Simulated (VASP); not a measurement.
Runs of VASP 6.6.1 on CuPd. The structure is that of space group Pm-3m (No. 221), or close to it. The cells are those of the table. 

```tsv
task	cell	k mesh	smearing	gap on the mesh (eV)	pressure (GPa)	relaxed volume (Å³/atom)
single point	a = 2.930 Å, 2 atoms	14 × 14 × 14	gaussian 0.1 eV	none	0.6	-
relaxation of cell and atoms	relaxed from a = 2.988 Å, 2 atoms	6 × 6 × 6	gaussian 0.1 eV	none	-0.1	12.66
relaxation of cell and atoms	relaxed to 8 GPa from a = 2.930 Å, 2 atoms	14 × 14 × 14	fermi-dirac 0.15 eV	none	8.0	-
relaxation of cell and atoms	relaxed from a = 2.930 Å, 2 atoms	14 × 14 × 14	fermi-dirac 0.15 eV	none	0.0	(a)
single point	a = 2.911 Å, 2 atoms	14 × 14 × 14	fermi-dirac 0.15 eV	none	4.9	-
```

Alike in all rows: level LDA; potentials or basis VASP PAW LDA potentials, release 64 (Cu, Pd); no spin polarisation; cutoff (eV) 600.

Problem. Fill in the values left out.

Solution. (a) 12.62.

Caveats: the cell is relaxed towards a set pressure, so the run minimises the enthalpy, not the energy (at least some runs); the cell stands under pressure (at least some runs).

A k mesh can miss the band edges, and the runs leave out spin-orbit coupling on Pd.

A gap of «none» marks levels without a gap at the run's occupations.

Wall-clock times with 2 atoms in the input: LDA single point (2 runs), 30 to 31 s each; LDA cell relaxation (3 runs), 15 s to 2.9 min each. They ran on one MPI rank of Intel Xeon (Emerald Rapids) or Intel Xeon 8481C. Launch command: `mpirun -np 1 vasp_std > vasp.out`. This isn't a like-for-like benchmark. The hosts were shared with other jobs, which can slow a run.
